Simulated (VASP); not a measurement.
# MoC2 (I4/mmm) in VASP: single point with PBE

Aim: the single point of MoC2 with PBE.

All numbers are computed with VASP 6.6.1; they aren't measurements. Logs are shortened: lines on timing, memory, paths and dates and some standing lists are left out, and cuts for length are marked.

## 1. The cell of the first run

Symmetry: I4/mmm, No. 139, tetragonal system. Conventional cell: a = 3.093 Å, b = 3.093 Å, c = 5.847 Å, α = 90.00°, β = 90.00°, γ = 90.00°. Mo (site symmetry 4/mmm) has 10 C at 2.23 to 2.30 Å within 2.9 Å. C (site symmetry 4mm) has 1 C at 1.39 Å within 1.9 Å.

## 2. Single point, PBE

Input file INCAR:

```
SYSTEM = MoC2
ALGO = Normal
EDIFF = 1E-6
ENCUT = 600
GGA = PE
GGA_COMPAT = .FALSE.
ISIF = 2
ISMEAR = 0
LASPH = .TRUE.
LCHARG = .FALSE.
LREAL = .FALSE.
LWAVE = .FALSE.
NBANDS = 18
NELM = 120
PREC = Accurate
SIGMA = 0.1
```

Input file KPOINTS:

```
k-points
0
G
  8 8 8
  0 0 0
```

Input file POSCAR:

```
MoC2
1.0
   -1.5466139512      1.5466139512      2.9232590001
    1.5466139512     -1.5466139512      2.9232590001
    1.5466139512      1.5466139512     -2.9232590001
Mo C
1 2
Direct
    0.0000000000      0.0000000000      0.0000000000
    0.3810264926      0.3810264926      0.0000000000
    0.6189735074      0.6189735074      0.0000000000
```

Potentials or basis: VASP PAW PBE potentials, release 64 (Mo_sv, C).

The run is started by

```
$ cat potpaw_PBE.64/Mo_sv/POTCAR potpaw_PBE.64/C/POTCAR > POTCAR
$ mpirun -np 1 vasp_std > vasp.out
```

OUTCAR:

```text
SYSTEM = MoC2
   EDIFF = 1E-6
   ENCUT = 600
   GGA = PE
   ISIF = 2
   ISMEAR = 0
   LASPH = .TRUE.
   LREAL = .FALSE.
   NELM = 120
   PREC = Accurate

 ion  position               nearest neighbor table
   1  0.000  0.000  0.000-   2 2.23   3 2.23   3 2.30   2 2.30   3 2.30   3 2.30   3 2.30   2 2.30
                             2 2.30   2 2.30
   2  0.381  0.381  0.000-   3 1.39   1 2.23   1 2.30   1 2.30   1 2.30   1 2.30
   3  0.619  0.619  0.000-   2 1.39   1 2.23   1 2.30   1 2.30   1 2.30   1 2.30

  LATTYP: Found a body centered tetragonal cell.
 ALAT       =     3.0932279024
 C/A-ratio  =     1.8901025675

  Lattice vectors:

 A1 = (  -1.5466139512,   1.5466139512,   2.9232590001)
 A2 = (   1.5466139512,  -1.5466139512,   2.9232590001)
 A3 = (   1.5466139512,   1.5466139512,  -2.9232590001)

Analysis of symmetry for initial positions (statically):
=====================================================================
 Subroutine PRICEL returns:
 Original cell was already a primitive cell.

 Routine SETGRP: Setting up the symmetry group for a
 body centered tetragonal supercell.

 Subroutine GETGRP returns: Found 16 space group operations
 (whereof 16 operations were pure point group operations)
 out of a pool of 16 trial point group operations.

The static configuration has the point symmetry D_4h.

Analysis of symmetry for dynamics (positions and initial velocities):
=====================================================================
 Subroutine PRICEL returns:
 Original cell was already a primitive cell.

 Routine SETGRP: Setting up the symmetry group for a
 body centered tetragonal supercell.

 Subroutine GETGRP returns: Found 16 space group operations
 (whereof 16 operations were pure point group operations)
 out of a pool of 16 trial point group operations.

The dynamic configuration has the point symmetry D_4h.

 Subroutine INISYM returns: Found 16 space group operations
 (whereof 16 operations are pure point group operations),
 and found     1 'primitive' translations

----------------------------------------------------------------------------------------

                                     Primitive cell

  volume of cell :      27.9699

  direct lattice vectors                    reciprocal lattice vectors
    -1.546613951  1.546613951  2.923259000     0.000000000  0.323286881  0.171041977
     1.546613951 -1.546613951  2.923259000     0.323286881  0.000000000  0.171041977
     1.546613951  1.546613951 -2.923259000     0.323286881  0.323286881  0.000000000

  length of vectors
     3.650955027  3.650955027  3.650955027     0.365745493  0.365745493  0.457196691

  position of ions in fractional coordinates (direct lattice)
     0.000000000  0.000000000  0.000000000
     0.381026493  0.381026493  0.000000000
     0.618973507  0.618973507  0.000000000

  ion indices of the primitive-cell ions
   primitive index   ion index
                 1           1
                 2           2
                 3           3

----------------------------------------------------------------------------------------

 KPOINTS: k-points

Automatic generation of k-mesh.
 Grid dimensions read from file:
 generate k-points for:    8    8    8

 Generating k-lattice:

  Cartesian coordinates                     Fractional coordinates (reciprocal lattice)
     0.000000000  0.040410860  0.021380247     0.125000000  0.000000000 -0.000000000
     0.040410860  0.000000000  0.021380247     0.000000000  0.125000000 -0.000000000
     0.040410860  0.040410860  0.000000000     0.000000000  0.000000000  0.125000000

  Length of vectors
     0.045718187  0.045718187  0.057149586

  Shift w.r.t. Gamma in fractional coordinates (k-lattice)
     0.000000000  0.000000000  0.000000000

 Subroutine IBZKPT returns following result:
 ===========================================

 Found     59 irreducible k-points:

 Following reciprocal coordinates:
            Coordinates               Weight
  0.000000  0.000000  0.000000      1.000000
  0.125000  0.000000 -0.000000      8.000000
  0.250000  0.000000 -0.000000      8.000000
  0.375000  0.000000  0.000000      8.000000
  0.500000  0.000000 -0.000000      4.000000
  0.125000  0.125000 -0.000000      8.000000
[... 16 lines left out ...]
  0.250000  0.125000  0.125000     16.000000
  0.375000  0.125000  0.125000      8.000000
 [... further k-points ...]
   k-points           NKPTS =     59   k-points in BZ     NKDIM =     59   number of bands    NBANDS=     18
   number of dos      NEDOS =    301   number of ions     NIONS =      3
   total plane-waves  NPLWV =  27000
   dimension x,y,z NGX =    30 NGY =   30 NGZ =   30
   dimension x,y,z NGXF=    60 NGYF=   60 NGZF=   60
   ions per type =               1   2
   NGX,Y,Z   is equivalent  to a cutoff of  13.66, 13.66, 13.66 a.u.
   NGXF,Y,Z  is equivalent  to a cutoff of  27.32, 27.32, 27.32 a.u.
 SYSTEM =  MoC2
   PREC   = accura    normal or accurate (medium, high low for compatibility)
   ISTART =      0    job   : 0-new  1-cont  2-samecut
   ICHARG =      2    charge: 1-file 2-atom 10-const
   ISPIN  =      1    spin polarized calculation?
   LNONCOLLINEAR =      F non collinear calculations
   LSORBIT =      F    spin-orbit coupling
   LASPH  =      T    aspherical Exc in radial PAW
   ENCUT  =  600.0 eV  44.10 Ry    6.64 a.u.   7.29  7.29  7.29*2*pi/ulx,y,z
   NELM   =    120;   NELMIN=  2; NELMDL= -5     # of ELM steps
   EDIFF  = 0.1E-05   stopping-criterion for ELM
   LREAL  =      F    real-space projection
   EDIFFG = 0.1E-04   stopping-criterion for IOM
   NSW    =      0    number of steps for IOM
   IBRION =     -1    ionic relax: 0-MD 1-quasi-New 2-CG
   NFREE  =      0    steps in history (QN), initial steepest desc. (CG)
   ISIF   =      2    stress and relaxation
   ISYM   =      2    0-nonsym 1-usesym 2-fastsym
   POTIM  = 0.5000    time-step for ionic-motion
   TEBEG  =    0.0;   TEEND  =   0.0 temperature during run
   PSTRESS=    0.0 pullay stress
   NELECT =      22.0000    total number of electrons
   NUPDOWN=      -1.0000    fix difference up-down
   EMIN   =  10.00;   EMAX   =-10.00  energy-range for DOS
   EFERMI =   0.00;   METHOD = LEGACY
   ISMEAR =     0;   SIGMA  =   0.10  broadening in eV -4-tet -1-fermi 0-gaus
   EFERMI_NEDOS =   21; number of points for ismear=-14 and -15
   IALGO  =     38    algorithm
   IMIX   =      4    mixing-type and parameters
     AMIX     =   0.40;   BMIX     =  1.00
     AMIX_MAG =   1.60;   BMIX_MAG =  1.00
  volume/ion in A,a.u.               =       9.32        62.92
  Fermi-wavevector in a.u.,A,eV,Ry     =   1.511189  2.855732 31.071504  2.283691
  Thomas-Fermi vector in A             =   2.621279
   LORBIT       =      0    0 simple, 1 ext, 2 COOP (PROOUT), +10 PAW based schemes
   GGA     = PE    functional components
   LHFCALC =     F    Hartree Fock is set to
   AEXX    =    0.0000 exact exchange contribution
   IVDW    =     0    specifies the selected vdW correction
   LEPSILON=     F    determine dielectric tensor
   LRPA    =     F    only Hartree local field effects (RPA)
 non-spin polarized calculation
 Gauss-broadening in eV      SIGMA  =   0.10
  energy-cutoff  :      600.00
  volume of cell :       27.97
 maximum number of plane-waves:       947
 NGX is ok and might be reduce to    30

 number of electron      21.9999999 magnetization

 Free energy of the ion-electron system (eV)
  ---------------------------------------------------
  ext. energy  EPLUGINS =         0.00000000
  ---------------------------------------------------
  free energy    TOTEN  =       -26.50660500 eV

  energy without entropy =      -26.49659707  energy(sigma->0) =      -26.50160103

 E-fermi :  11.2523     XC(G=0): -13.1927

 val. band max:       11.2481875049   @ k =  -0.3750   0.5000   0.3750
 cond. band min:      11.2538334179   @ k =  -0.3750   0.5000   0.3750
 fundamental gap:      0.0056459130
 Fermi energy:        11.2523325744

 k-point     1 :       0.0000    0.0000    0.0000
  band No.  band energies     occupation
      1     -50.5747      2.00000
      2     -24.6684      2.00000
      3     -24.6684      2.00000
      4     -24.3483      2.00000
      5      -6.1582      2.00000
      6       3.0247      2.00000
[... 10 lines left out ...]
     17      20.3624      0.00000
     18      20.4598      0.00000

 k-point     2 :       0.1250    0.0000   -0.0000
  band No.  band energies     occupation
      1     -50.5696      2.00000
      2     -24.7287      2.00000
      3     -24.6636      2.00000
      4     -24.3557      2.00000
      5      -5.9182      2.00000
      6       2.9126      2.00000
[... 10 lines left out ...]
     17      20.8268      0.00000
     18      21.3491      0.00000

 k-point     3 :       0.2500    0.0000   -0.0000
  band No.  band energies     occupation
      1     -50.5571      2.00000
      2     -24.8727      2.00000
      3     -24.6521      2.00000
      4     -24.3723      2.00000
      5      -5.2848      2.00000
      6       2.3898      2.00000
[... 10 lines left out ...]
     17      21.0497      0.00000
     18      23.4681      0.00000

 k-point     4 :       0.3750    0.0000    0.0000
  band No.  band energies     occupation
      1     -50.5447      2.00000
      2     -25.0137      2.00000
      3     -24.6405      2.00000
      4     -24.3881      2.00000
      5      -4.5301      2.00000
      6       1.5571      2.00000
[... 375 lines left out ...]
      4     -24.3662      2.00000
      5      -4.9955      2.00000
      6       2.4378      2.00000
[... 10 lines left out ...]
     17      22.3904      0.00000
     18      24.4666      0.00000

 k-point    23 :       0.2500    0.1250    0.1250
  band No.  band energies     occupation
      1     -50.5303      2.00000
      2     -24.9755      2.00000
      3     -24.8198      2.00000
      4     -24.3744      2.00000
      5      -4.7327      2.00000
      6       2.0948      2.00000
[... 10 lines left out ...]
     17      22.1647      0.00000
     18      23.4204      0.00000

 k-point    24 :       0.3750    0.1250    0.1250
  band No.  band energies     occupation
      1     -50.5254      2.00000
      2     -25.0284      2.00000
      3     -24.8126      2.00000
      4     -24.3779      2.00000
      5      -4.6320      2.00000
      6       1.9788      2.00000
[... 10 lines left out ...]
     17      21.6979      0.00000
     18      22.7679      0.00000

 [... further k-points ...]

------------------------ aborting loop because EDIFF is reached ----------------------------------------

  FORCE on cell =-STRESS in cart. coord.  units (eV):
  Direction    XX          YY          ZZ          XY          YZ          ZX
  --------------------------------------------------------------------------------------
  -------------------------------------------------------------------------------------
  Total        0.0861335      0.0861335      0.0882387      0.0000000      0.0000000      0.0000000
  in kB        4.9339125      4.9339125      5.0545043      0.0000000      0.0000000      0.0000000
  external PRESSURE =       4.9741098 kB  Pullay stress =       0.0000000 kB

 VOLUME and BASIS-vectors are now :
 -----------------------------------------------------------------------------
  energy-cutoff  :      600.00
  volume of cell :       27.97
      direct lattice vectors                 reciprocal lattice vectors
    -1.546613951  1.546613951  2.923259000     0.000000000  0.323286881  0.171041977
     1.546613951 -1.546613951  2.923259000     0.323286881  0.000000000  0.171041977
     1.546613951  1.546613951 -2.923259000     0.323286881  0.323286881  0.000000000

 POSITION                                       TOTAL-FORCE (eV/Angst)
 -----------------------------------------------------------------------------------
      0.00000      0.00000      0.00000         0.000000      0.000000     -0.000000
      0.00000      0.00000      2.22768        -0.000000     -0.000000     -0.073621
      0.00000      0.00000      3.61884        -0.000000     -0.000000      0.073621
 -----------------------------------------------------------------------------------
    total drift:                                0.000000      0.000000      0.000000

  FREE ENERGIE OF THE ION-ELECTRON SYSTEM (eV)
  ---------------------------------------------------
  free  energy   TOTEN  =       -26.5066049972 eV

  energy  without entropy=      -26.4965970714  energy(sigma->0) =      -26.50160103
```

Wall time 60 s (1 thread of Intel Xeon 8481C, shared host); peak memory 0.19 GiB.

What came out:

| Property | Result |
| --- | --- |
| Free energy | -26.5066 eV |
| Pressure | 0.5 GPa |
| Largest force | 0.074 eV/Å |
| Band gap on the k mesh | zero (bands 11 and 12 overlap by 3.67 eV) |

Forces on the atoms (eV/Å):
```
Mo   0.000  0.000  0.000
C    0.000  0.000 -0.074
C    0.000  0.000  0.074
```

Levels at points of the mesh, in eV from the Fermi level:
```csv
k point,band 8,band 9,band 10,band 11,band 12,band 13,band 14,band 15
"(0.00, 0.00, 0.00)",-3.62,-3.32,-3.32,-2.79,-2.79,-0.48,1.74,6.62
"(0.50, 0.00, 0.00)",-6.69,-4.69,-0.36,0.01,1.14,1.68,2.37,4.00
"(0.50, 0.50, 0.00)",-6.32,-5.33,-4.30,-1.70,1.69,2.05,3.64,6.49
"(0.50, 0.50, 0.50)",-4.20,-4.20,-2.94,-0.18,0.05,0.05,4.18,5.42
```
